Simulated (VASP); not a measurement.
A run of VASP 6.6.1:

INCAR

```
SYSTEM = Ti6H
PREC = Accurate ; ENCUT = 520
EDIFF = 1E-6 ; ISMEAR = 0
SIGMA = 0.1 ; LREAL = .FALSE.
LASPH = .TRUE. ; NELM = 60
ALGO = Normal ; ISIF = 2
LWAVE = .FALSE. ; LCHARG = .FALSE.
LDIPOL = .TRUE. ; IDIPOL = 3
DIPOL = 0.5 0.5 0.339 ; GGA = PE
NBANDS = 46
```

The input KPOINTS:

```
regular mesh
0
G
  9 6 1
  0 0 0
```

Contents of POSCAR:

```
Ti6H
1.0
    2.8321726458      0.0000000000      0.0000000000
    0.0000000000      4.5795363026      0.0000000000
    0.0000000000      0.0000000000     23.5510893874
Ti H
6 1
Direct
    0.5000000000      0.0000000000      0.1698435233
    0.0000000000      0.5000000000      0.2259767339
    0.5000000000      0.0000000000      0.2821099444
    0.5000000000      0.5000000000      0.3394934593
    0.0000000000      0.0000000000      0.3940191404
    0.5000000000      0.5000000000      0.4480085492
    0.7500000000      0.7500000000      0.5146721321
```

Potentials or basis: VASP PAW PBE potentials, release 64 (Ti_sv, H).

Launch:

```bash
$ cat potpaw_PBE.64/Ti_sv/POTCAR potpaw_PBE.64/H/POTCAR > POTCAR
$ mpirun -np 1 vasp_std > vasp.out
```

Hardware: 1 thread of Intel(R) Xeon(R) 6975P-C (Granite Rapids), on a shared host.

How long does it take, and how much memory?

Run time: 9.3 min on 1 thread of Intel(R) Xeon(R) 6975P-C (Granite Rapids) (shared host), peak memory 0.54 GiB. Counts: scf iterations 33, k points 28.
